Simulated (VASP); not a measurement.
# Na7SnBr8 (a cell with a defect) in VASP: notebook

Runs on Na7SnBr8 (a cell with a defect). Level: PBEsol. Tasks: single point.

All numbers are computed with VASP 6.6.1; they aren't measurements. Logs are shortened: lines on timing, memory, paths and dates and some standing lists are left out, and cuts for length are marked.

## 1. The cell of the first run

The cell holds a defect, 16 atoms: a = 11.854 Å, b = 5.927 Å, c = 5.927 Å, α = 90.00°, β = 90.00°, γ = 90.00°.

## 2. Single point, PBEsol

Contents of INCAR:

```
PREC = Accurate
ENCUT = 400
EDIFF = 1E-6
ISMEAR = -1
SIGMA = 0.05
LREAL = F
LASPH = T
NELM = 120
ALGO = Normal
ISIF = 2
LWAVE = F
LCHARG = F
GGA = PS
NBANDS = 74
NELECT = 116.0
GGA_COMPAT = F
```

Contents of KPOINTS:

```
regular mesh
0
Gamma
  1 1 1
```

Contents of POSCAR:

```
Na7SnBr8
1.0
   11.8541040000      0.0000000000      0.0000000000
    0.0000000000      5.9270520000      0.0000000000
    0.0000000000      0.0000000000      5.9270520000
Br Na Sn
8 7 1
Direct
    0.2523950000      0.0176790000      0.0123710000
    0.7577430000      0.9967240000      0.0042820000
    0.9867190000      0.4938330000      0.9910070000
    0.4992240000      0.4996820000      0.9982840000
    0.0078450000      0.0027790000      0.4989270000
    0.5023830000      0.9801370000      0.5057490000
    0.2538400000      0.5040100000      0.4773890000
    0.7478520000      0.4996750000      0.5020680000
    0.9995400000      0.0034070000      0.9930290000
    0.4954510000      0.0239850000      0.9939900000
    0.2458730000      0.4975870000      0.0086310000
    0.7503930000      0.5028420000      0.0065400000
    0.2408730000      0.0143390000      0.5095650000
    0.7624390000      0.0055160000      0.5008700000
    0.0075920000      0.4974950000      0.4855500000
    0.4992170000      0.4867900000      0.5014430000
```

Potentials or basis: VASP PAW PBE potentials, release 64 (Br, Na_pv, Sn_d).

Run with:

```console
cat potpaw_PBE.64/Br/POTCAR potpaw_PBE.64/Na_pv/POTCAR potpaw_PBE.64/Sn_d/POTCAR > POTCAR
mpirun -np 1 vasp_gam > vasp.out
```

OUTCAR:

```text
PREC = Accurate
   ENCUT = 400
   EDIFF = 1E-6
   ISMEAR = -1
   LREAL = F
   LASPH = T
   NELM = 120
   ISIF = 2
   GGA = PS
   NELECT = 116.0

 ion  position               nearest neighbor table
   1  0.252  0.018  0.012-
   2  0.758  0.997  0.004-
   3  0.987  0.494  0.991-
   4  0.499  0.500  0.998-  16 2.95  16 2.98
   5  0.008  0.003  0.499-  13 2.76
   6  0.502  0.980  0.506-  16 2.92  16 3.00
   7  0.254  0.504  0.477-  11 2.78  16 2.91
   8  0.748  0.500  0.502-  16 2.95
   9  1.000  0.003  0.993-
  10  0.495  0.024  0.994-
  11  0.246  0.498  0.009-   7 2.78
  12  0.750  0.503  0.007-
  13  0.241  0.014  0.510-   5 2.76
  14  0.762  0.006  0.501-
  15  0.008  0.497  0.486-
  16  0.499  0.487  0.501-   7 2.91   6 2.92   4 2.95   8 2.95   4 2.98   6 3.00

  LATTYP: Found a simple tetragonal cell.
 ALAT       =     5.9270520000
 C/A-ratio  =     2.0000000000

  Lattice vectors:

 A1 = (   0.0000000000,   5.9270520000,   0.0000000000)
 A2 = (   0.0000000000,   0.0000000000,   5.9270520000)
 A3 = (  11.8541040000,   0.0000000000,   0.0000000000)

Analysis of symmetry for initial positions (statically):
=====================================================================
 Subroutine PRICEL returns:
 Original cell was already a primitive cell.

 Routine SETGRP: Setting up the symmetry group for a
 simple tetragonal supercell.

 Subroutine GETGRP returns: Found  1 space group operations
 (whereof  1 operations were pure point group operations)
 out of a pool of 16 trial point group operations.

The static configuration has the point symmetry C_1 .

Analysis of symmetry for dynamics (positions and initial velocities):
=====================================================================
 Subroutine PRICEL returns:
 Original cell was already a primitive cell.

 Routine SETGRP: Setting up the symmetry group for a
 simple tetragonal supercell.

 Subroutine GETGRP returns: Found  1 space group operations
 (whereof  1 operations were pure point group operations)
 out of a pool of 16 trial point group operations.

The dynamic configuration has the point symmetry C_1 .

 Subroutine INISYM returns: Found  1 space group operations
 (whereof  1 operations are pure point group operations),
 and found     1 'primitive' translations
[... 99 lines left out ...]
   EDIFF  = 0.1E-05   stopping-criterion for ELM
   LREAL  =      F    real-space projection
   EDIFFG = 0.1E-04   stopping-criterion for IOM
   NSW    =      0    number of steps for IOM
   IBRION =     -1    ionic relax: 0-MD 1-quasi-New 2-CG
   NFREE  =      0    steps in history (QN), initial steepest desc. (CG)
   ISIF   =      2    stress and relaxation
   ISYM   =      2    0-nonsym 1-usesym 2-fastsym
   POTIM  = 0.5000    time-step for ionic-motion
   TEBEG  =    0.0;   TEEND  =   0.0 temperature during run
   PSTRESS=    0.0 pullay stress
   NELECT =     116.0000    total number of electrons
   NUPDOWN=      -1.0000    fix difference up-down
   EMIN   =  10.00;   EMAX   =-10.00  energy-range for DOS
   EFERMI =   0.00;   METHOD = LEGACY
   ISMEAR =    -1;   SIGMA  =   0.05  broadening in eV -4-tet -1-fermi 0-gaus
   EFERMI_NEDOS =   21; number of points for ismear=-14 and -15
   IALGO  =     38    algorithm
   IMIX   =      4    mixing-type and parameters
     AMIX     =   0.40;   BMIX     =  1.00
     AMIX_MAG =   1.60;   BMIX_MAG =  1.00
  volume/ion in A,a.u.               =      26.03       175.64
  Fermi-wavevector in a.u.,A,eV,Ry     =   1.069167  2.020432 15.553057  1.143117
  Thomas-Fermi vector in A             =   2.204838
   LORBIT       =      0    0 simple, 1 ext, 2 COOP (PROOUT), +10 PAW based schemes
   GGA     = PS    functional components
   LHFCALC =     F    Hartree Fock is set to
   AEXX    =    0.0000 exact exchange contribution
   IVDW    =     0    specifies the selected vdW correction
   LEPSILON=     F    determine dielectric tensor
   LRPA    =     F    only Hartree local field effects (RPA)
 non-spin polarized calculation
  energy-cutoff  :      400.00
  volume of cell :      416.43
 maximum number of plane-waves:      3798
 NGX is ok and might be reduce to    80
   NGX = 39   NGY = 19   NGZ = 19

 number of electron     115.9999989 magnetization

 Free energy of the ion-electron system (eV)
  ---------------------------------------------------
  ext. energy  EPLUGINS =         0.00000000
  ---------------------------------------------------
  free energy    TOTEN  =       -54.04632242 eV

  energy without entropy =      -53.83977684  energy(sigma->0) =      -53.94304963

 E-fermi :  -0.3581     XC(G=0):  -8.2066

 val. band max:       -0.3804568651   @ k =   0.0000   0.0000   0.0000
 cond. band min:       4.3971114558   @ k =   0.0000   0.0000   0.0000
 fundamental gap:      4.7775683209
 Fermi energy:        -0.3580708019

 k-point     1 :       0.0000    0.0000    0.0000
  band No.  band energies     occupation
      1     -21.1985      2.00000
      2     -21.1951      2.00000
      3     -21.1877      2.00000
      4     -21.1486      2.00000
      5     -21.1462      2.00000
      6     -21.1396      2.00000
[... 62 lines left out ...]
     69       6.7070      0.00000
     70       6.7458      0.00000
 [bands above 70 left out]

------------------------ aborting loop because EDIFF is reached ----------------------------------------

  FORCE on cell =-STRESS in cart. coord.  units (eV):
  Direction    XX          YY          ZZ          XY          YZ          ZX
  --------------------------------------------------------------------------------------
  -------------------------------------------------------------------------------------
  Total      -19.6176589    -15.7419040    -15.7205844      0.0330842     -0.0230785      0.0037692
  in kB      -75.4764653    -60.5649880    -60.4829633      0.1272873     -0.0887915      0.0145015
  external PRESSURE =     -65.5081389 kB  Pullay stress =       0.0000000 kB

 VOLUME and BASIS-vectors are now :
 -----------------------------------------------------------------------------
  energy-cutoff  :      400.00
  volume of cell :      416.43
      direct lattice vectors                 reciprocal lattice vectors
    11.854104000  0.000000000  0.000000000     0.084358970  0.000000000  0.000000000
     0.000000000  5.927052000  0.000000000     0.000000000  0.168717939  0.000000000
     0.000000000  0.000000000  5.927052000     0.000000000  0.000000000  0.168717939

 POSITION                                       TOTAL-FORCE (eV/Angst)
 -----------------------------------------------------------------------------------
      2.99192      0.10478      0.07332        -0.103463     -0.161003      0.002034
      8.98236      5.90763      0.02538        -0.047995      0.036753     -0.043432
     11.69667      2.92697      5.87375         0.067333      0.081321     -0.068294
      5.91785      2.96164      5.91688         0.013899      0.051436      0.054682
      0.09300      0.01647      2.95717        -0.123199     -0.037060     -0.005726
      5.95530      5.80932      2.99760        -0.042341      0.067433     -0.130234
[... 8 lines left out ...]
      0.09000      2.94868      2.87788        -0.091291      0.049721      0.046262
      5.91777      2.88523      2.97208         0.083742      0.151886     -0.046414
 -----------------------------------------------------------------------------------
    total drift:                               -0.002209     -0.000800      0.000860

  FREE ENERGIE OF THE ION-ELECTRON SYSTEM (eV)
  ---------------------------------------------------
  free  energy   TOTEN  =       -54.0463224154 eV

  energy  without entropy=      -53.8397768393  energy(sigma->0) =      -53.94304963
```

Run time: 36 s. Hardware: 1 thread of Intel Xeon 8481C, shared host; peak memory 0.32 GiB.

What came out:

| Quantity | Value |
| --- | --- |
| Free energy | -54.0463 eV |
| Largest force | 0.345 eV/Å |

Forces on the atoms (eV/Å):
```
Br  -0.103 -0.161  0.002
Br  -0.048  0.037 -0.043
Br   0.067  0.081 -0.068
Br   0.014  0.051  0.055
Br  -0.123 -0.037 -0.006
Br  -0.042  0.067 -0.130
Br  -0.117  0.042  0.249
Br   0.163  0.027  0.041
Na   0.104 -0.077  0.049
Na   0.124 -0.222  0.101
Na  -0.121  0.174 -0.272
Na  -0.099 -0.029 -0.039
Na   0.219 -0.105  0.035
Na  -0.030 -0.051  0.028
Na  -0.091  0.050  0.046
Sn   0.084  0.152 -0.046
```

Caveat: the k points lie up to 1.06 Å⁻¹ apart, too coarse for converged energies, forces and pressures; the cell carries a net charge on a neutralising background, which shifts energy and pressure; the cell is charged against a uniform background, so pressure and absolute levels hang on convention; the PAW data sets were made with another functional, which shifts forces and pressure a little; spin-orbit coupling is left out, which moves the levels of the heavy elements.

## 3. Single point, PBEsol

Contents of INCAR:

```
PREC = Accurate
ENCUT = 400
EDIFF = 1E-6
ISMEAR = -1
SIGMA = 0.05
LREAL = False
LASPH = True
NELM = 120
ALGO = Normal
ISIF = 2
LWAVE = False
LCHARG = True
GGA = PS
LELF = True
LVHAR = True
NELECT = 116.0
NBANDS = 74
GGA_COMPAT = False
```

Contents of KPOINTS:

```
Automatic mesh
0
Gamma
  2 2 2
  0.5 0.5 0.5
```

POSCAR is that of step 2.

Potentials or basis: VASP PAW PBE potentials, release 64 (Br, Na_pv, Sn_d).

Run with:

```console
cat potpaw_PBE.64/Br/POTCAR potpaw_PBE.64/Na_pv/POTCAR potpaw_PBE.64/Sn_d/POTCAR > POTCAR
mpirun -np 1 vasp_std > vasp.out
```

OUTCAR:

```text
PREC = Accurate
   ENCUT = 400
   EDIFF = 1E-6
   ISMEAR = -1
   LREAL = False
   LASPH = True
   NELM = 120
   ISIF = 2
   GGA = PS
   NELECT = 116.0

 ion  position               nearest neighbor table
   1  0.252  0.018  0.012-
   2  0.758  0.997  0.004-
   3  0.987  0.494  0.991-
   4  0.499  0.500  0.998-  16 2.95  16 2.98
   5  0.008  0.003  0.499-  13 2.76
   6  0.502  0.980  0.506-  16 2.92  16 3.00
   7  0.254  0.504  0.477-  11 2.78  16 2.91
   8  0.748  0.500  0.502-  16 2.95
   9  1.000  0.003  0.993-
  10  0.495  0.024  0.994-
  11  0.246  0.498  0.009-   7 2.78
  12  0.750  0.503  0.007-
  13  0.241  0.014  0.510-   5 2.76
  14  0.762  0.006  0.501-
  15  0.008  0.497  0.486-
  16  0.499  0.487  0.501-   7 2.91   6 2.92   4 2.95   8 2.95   4 2.98   6 3.00

  LATTYP: Found a simple tetragonal cell.
 ALAT       =     5.9270520000
 C/A-ratio  =     2.0000000000

  Lattice vectors:

 A1 = (   0.0000000000,   5.9270520000,   0.0000000000)
 A2 = (   0.0000000000,   0.0000000000,   5.9270520000)
[... 186 lines left out ...]
 cond. band min:      -0.3010561897   @ k =   0.2500   0.2500  -0.2500
 fundamental gap:      0.0090242779
 Fermi energy:        -0.3048213171

 k-point     1 :       0.2500    0.2500    0.2500
  band No.  band energies     occupation
      1     -21.2215      2.00000
      2     -21.2212      2.00000
      3     -21.2175      2.00000
      4     -21.1907      2.00000
      5     -21.1849      2.00000
      6     -21.1845      2.00000
[... 281 lines left out ...]
     69       7.3840      0.00000
     70       7.5841      0.00000
 [bands above 70 left out]

------------------------ aborting loop because EDIFF is reached ----------------------------------------

  FORCE on cell =-STRESS in cart. coord.  units (eV):
  Direction    XX          YY          ZZ          XY          YZ          ZX
  --------------------------------------------------------------------------------------
  -------------------------------------------------------------------------------------
  Total      -19.7515549    -19.4495330    -19.4049060      0.1238983     -0.0009342     -0.2589570
  in kB      -75.9916131    -74.8296221    -74.6579253      0.4766830     -0.0035942     -0.9963043
  external PRESSURE =     -75.1597202 kB  Pullay stress =       0.0000000 kB

 VOLUME and BASIS-vectors are now :
 -----------------------------------------------------------------------------
  energy-cutoff  :      400.00
  volume of cell :      416.43
      direct lattice vectors                 reciprocal lattice vectors
    11.854104000  0.000000000  0.000000000     0.084358970  0.000000000  0.000000000
     0.000000000  5.927052000  0.000000000     0.000000000  0.168717939  0.000000000
     0.000000000  0.000000000  5.927052000     0.000000000  0.000000000  0.168717939

 POSITION                                       TOTAL-FORCE (eV/Angst)
 -----------------------------------------------------------------------------------
      2.99192      0.10478      0.07332        -0.087141     -0.183434     -0.074276
      8.98236      5.90763      0.02538        -0.175687      0.059034     -0.029476
     11.69667      2.92697      5.87375         0.207767      0.095355     -0.050099
      5.91785      2.96164      5.91688         0.017127      0.168376     -0.037972
      0.09300      0.01647      2.95717        -0.152102     -0.067857     -0.049142
      5.95530      5.80932      2.99760        -0.000220      0.052754     -0.099610
[... 8 lines left out ...]
      0.09000      2.94868      2.87788        -0.131102      0.045082      0.061089
      5.91777      2.88523      2.97208         0.065845      0.158589     -0.009995
 -----------------------------------------------------------------------------------
    total drift:                               -0.002149     -0.000990      0.000589

  FREE ENERGIE OF THE ION-ELECTRON SYSTEM (eV)
  ---------------------------------------------------
  free  energy   TOTEN  =       -53.6506563653 eV

  energy  without entropy=      -53.4551719160  energy(sigma->0) =      -53.55291414
```

Wall time 2 min (1 thread of Intel Xeon 8481C, shared host); peak memory 0.37 GiB.

Results:

| Item | Value |
| --- | --- |
| Free energy | -53.6507 eV |
| Largest force | 0.800 eV/Å |

Forces in eV/Å, atoms in the order of the input:
```
Br  -0.087 -0.183 -0.074
Br  -0.176  0.059 -0.029
Br   0.208  0.095 -0.050
Br   0.017  0.168 -0.038
Br  -0.152 -0.068 -0.049
Br   0.000  0.053 -0.100
Br   0.703  0.073  0.374
Br  -0.682  0.002  0.053
Na   0.108 -0.082  0.051
Na   0.121 -0.290  0.111
Na  -0.148  0.182 -0.304
Na  -0.036 -0.030 -0.046
Na   0.198 -0.117  0.022
Na  -0.009 -0.066  0.029
Na  -0.131  0.045  0.061
Sn   0.066  0.159 -0.010
```

Caveat: the cell carries a net charge on a neutralising background, which shifts energy and pressure; the cell is charged against a uniform background, so pressure and absolute levels hang on convention; the PAW data sets were made with another functional, which shifts forces and pressure a little; spin-orbit coupling is left out, which moves the levels of the heavy elements.

(Continued in part 2 of 2.)
